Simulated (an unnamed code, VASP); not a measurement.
# B4MoRu: VASP beside the unnamed code

INCAR

```
ALGO     = Normal         # electronic algorithm
EDIFF    = 1E-6           # SCF threshold, eV
EDIFFG   = -0.04          # ionic threshold
ENCUT    = 600            # plane-wave cutoff, eV
GGA      = PE             # functional
IBRION   = 2              # ionic algorithm
ISIF     = 3              # what is computed and relaxed
ISMEAR   = 0              # smearing method
LASPH    = T              # aspherical terms in the spheres
LCHARG   = F              # write CHGCAR
LREAL    = F              # projectors in reciprocal space
LWAVE    = F              # write WAVECAR
NELM     = 100            # most SCF steps
NSW      = 90             # ionic steps
PREC     = Accurate       # precision mode
SIGMA    = 0.1            # smearing width, eV
```

The input KPOINTS:

```
k-points
0
Gamma
  4 4 4
```

File POSCAR:

```
B4MoRu
1.0
    0.0000000000      3.2427926400      3.2427926400
    3.2427926400      0.0000000000      3.2427926400
    3.2427926400      3.2427926400      0.0000000000
B Mo Ru
4 1 1
Direct
    0.0842750700      0.0842750700      0.0842750700
    0.0842750700      0.0842750700      0.7471747900
    0.0842750700      0.7471747900      0.0842750700
    0.7471747900      0.0842750700      0.0842750700
    0.2500000000      0.2500000000      0.2500000000
    0.5000000000      0.5000000000      0.5000000000
```

Input for the unnamed code:

```yaml
crystal:
  lattice:
    - [0.0, 3.24279264, 3.24279264]
    - [3.24279264, 0.0, 3.24279264]
    - [3.24279264, 3.24279264, 0.0]
  atoms:
    - { symbol: B, position: [0.08427507, 0.08427507, 0.08427507] }
    - { symbol: B, position: [0.08427507, 0.08427507, 0.74717479] }
    - { symbol: B, position: [0.08427507, 0.74717479, 0.08427507] }
    - { symbol: B, position: [0.74717479, 0.08427507, 0.08427507] }
    - { symbol: Mo, position: [0.25, 0.25, 0.25] }
    - { symbol: Ru, position: [0.5, 0.5, 0.5] }
basis:
  ecutwfc: 420
kpoints:
  mp_grid: { grid: [4, 4, 4] }
hamiltonian:
  xc: pbe
scf:
  occupations: { method: gaussian, width: 0.1 }
  lower_state_search: "off"
output:
  forces: true
  stress: true
  eigenvalues: true
relax:
  adjacent_minimum: "off"
  f_tol: 0.04
  max_steps: 70
  cell: { stress_tol: 0.4 }
```

Alike in both runs: task relaxation of cell and atoms; functional PBE; k mesh 4 × 4 × 4; occupations gaussian, width 0.1 eV; no spin polarisation.

```csv
,VASP,unnamed code
version,VASP 6.6.1,unnamed code
potentials or method,"VASP PAW PBE potentials, release 64 (B, Mo_sv, Ru_pv), cutoff 600 eV","scalar-relativistic, plane waves, PAW"
valence electrons in the cell,40,42
```

```tsv
	VASP	unnamed code	unnamed code less VASP
gap on the k mesh at the Fermi level, each at its own relaxed structure (eV)	none	none	-
relaxed volume (Å³/atom)	14.48	14.45	-0.032
relaxed cell length with the largest relative difference (Å)	4.972	4.968	-0.0037
```

A gap of «none» marks a metal or a gap that the smearing closes. VASP's potentials hold 40 valence electrons a cell and the unnamed code's 42, so a difference there can come from the potentials and not from the codes.

The k mesh is coarse, so the values compare programs but aren't converged. Noted on VASP's run: the volume moved by over 15 %.

Cost of the runs:

- unnamed code: 18 s of wall time on 1 thread of an Arm Neoverse V1, started by `dft run input.yaml --threads 1 --pin off --max-ram 2560MiB --backend cpu --events-out ev --progress --plain --runs-dir out`.

Each run was timed once on a shared host, so it is rough. The unnamed code's time covers its whole relaxation, of 8 steps. The unnamed code was a development build.
